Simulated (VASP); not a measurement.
Here is a VASP 6.6.1 calculation.

INCAR

```
  ALGO = Normal
  EDIFF = 1E-6
  ENCUT = 600
  GGA = PS
  GGA_COMPAT = False
  ISIF = 2
  ISMEAR = 0
  LASPH = True
  LCHARG = False
  LREAL = False
  LWAVE = False
  NBANDS = 26
  NELM = 120
  PREC = Accurate
  SIGMA = 0.05
```

Contents of KPOINTS:

```
k-points
0
Gamma
  6 6 4
```

Contents of POSCAR:

```
InGaN2
1.0
    3.4106189600      0.0000000000      0.0000000000
   -1.7053094800      2.9536829000      0.0000000000
    0.0000000000      0.0000000000      5.5516130000
In Ga N
1 1 2
Direct
    0.0000000000      0.0000000000      0.9984020000
    0.6666666667      0.3333333333      0.4953560000
    0.6666666667      0.3333333333      0.1456170000
    0.0000000000      0.0000000000      0.6022240000
```

Potentials or basis: VASP PAW PBE potentials, release 64 (In_d, Ga_d, N).

The run is started by

```bash
$ cat potpaw_PBE.64/In_d/POTCAR potpaw_PBE.64/Ga_d/POTCAR potpaw_PBE.64/N/POTCAR > POTCAR
$ mpirun -np 1 vasp_std > vasp.out
```

Question: What does it give for the pressure?

Answer: -6.1 GPa.

Question: Estimate the band gap on the k mesh.

Answer: 0.16 eV.

Question: Predict the largest force.

Answer: 0.086 eV/Å.

Stress tensor (GPa, compression positive):
```
-6.48  0.00  0.00
 0.00 -6.48  0.00
 0.00  0.00 -5.42
```

Caveat: the cell stands under tension; semilocal functionals underestimate gaps, and a narrow one can read as zero; the PAW data sets were made with another functional, which shifts forces and pressure a little; spin-orbit coupling is left out, which moves the levels of the heavy elements.

The PBEsol single point behind this (4 atoms in its input) took 58 s on one MPI rank of Intel Xeon 8481C. The host was shared, so the time is rough.
